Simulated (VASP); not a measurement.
Write the native input for VASP 6.6.1 that does the following.

```yaml
Task: single point
Functional: PBEsol
Potentials_or_basis: VASP PAW PBE potentials, release 64 (As, Mn_pv)
Cutoff: 520 eV
k_mesh: 8 × 8 × 5
Occupations: fermi-dirac, width 0.05 eV
Spin: no spin polarisation
Dipole_correction: no
Further_INCAR_settings: ALGO = Normal; EDIFF = 1e-06; NBANDS = 26
```

The structure of MnAs lies in POSCAR:

```
MnAs
1.0
    3.7100000000      0.0000000000      0.0000000000
   -1.8550000000      3.2129542480      0.0000000000
    0.0000000000      0.0000000000      5.6910000000
As Mn
2 2
Direct
    0.6666666667      0.3333333333      0.7500000000
    0.3333333333      0.6666666667      0.2500000000
    0.0000000000      0.0000000000      0.5000000000
    0.0000000000      0.0000000000      0.0000000000
```

These files were run (other wordings do the same):

INCAR

```
SYSTEM = MnAs
ALGO = Normal
EDIFF = 1E-6
ENCUT = 520
GGA = PS
ISIF = 2
ISMEAR = -1
LASPH = .TRUE.
LCHARG = .TRUE.
LELF = .TRUE.
LREAL = .FALSE.
LVHAR = .TRUE.
LWAVE = .FALSE.
NBANDS = 26
NELM = 100
PREC = Accurate
SIGMA = 0.05
```

KPOINTS

```
k-points
0
G
  8 8 5
  0 0 0
```

Potentials or basis: VASP PAW PBE potentials, release 64 (As, Mn_pv).

Run with:

```sh
$ cat potpaw_PBE.64/As/POTCAR potpaw_PBE.64/Mn_pv/POTCAR > POTCAR
$ mpirun -np 1 vasp_std > vasp.out
```

Results of the run:

| Property | Result |
| --- | --- |
| Pressure | -24.1 GPa |
| Band gap on the k mesh | zero (bands 18 and 19 overlap by 0.31 eV) |

Caveat: the cell stands under tension; the PAW data sets were made with another functional, which shifts forces and pressure a little; the run has no spin polarisation.

It took 41 s on 1 thread of AMD EPYC 7R13 Processor (Zen 3) (shared host), peak memory 0.17 GiB.
